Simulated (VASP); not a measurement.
**NaI: elastic constants with LDA**

The system is NaI.

```
Na I
1.0
     0.00000    3.13054    3.13054
     3.13054    0.00000    3.13054
     3.13054    3.13054    0.00000
Na I
1 1
Cartesian
  0.0000 0.0000 0.0000
  3.1305 3.1305 3.1305
```

```yaml
Program: VASP 6.6.1
Task: elastic constants
Functional: LDA
Potentials_or_basis: VASP PAW LDA potentials, release 64 (Na_pv, I)
Cutoff: 500 eV
k_mesh: 6 × 6 × 6
Occupations: gaussian, width 0.01 eV
Spin: no spin polarisation
Dipole_correction: no
Ions_in_elastic_constants: relaxed
Further_INCAR_settings: ALGO = Normal; EDIFF = 1e-08; NBANDS = 14; IBRION = 6; POTIM = 0.015; NSW = 1; ISIF = 3
```

```json
{"Elastic constants C11, C12, C44": "45, 9, 8 GPa", "Voigt bulk modulus": "21 GPa", "Highest phonon frequency at Γ, LO-TO splitting left out": "132 cm⁻¹"}
```

Phonon frequencies in cm⁻¹ (negative: imaginary):
```
              q point        frequencies
(0.000, 0.000, 0.000)  0 0 0 132 132 132
```

Elastic tensor in Voigt notation (GPa, in the Cartesian axes of the cell as first typed):
```
45  9  9  0  0  0
 9 45  9  0  0  0
 9  9 45  0  0  0
 0  0  0  8  0  0
 0  0  0  0  8  0
 0  0  0  0  0  8
```

Clamped-ion elastic tensor (GPa):
```
45  9  9  0  0  0
 9 45  9  0  0  0
 9  9 45  0  0  0
 0  0  0  8  0  0
 0  0  0  0  8  0
 0  0  0  0  0  8
```

Run time: 7.1 min on 1 thread of Intel(R) Xeon(R) Processor (Emerald Rapids), on a shared host, peak memory 0.23 GiB.
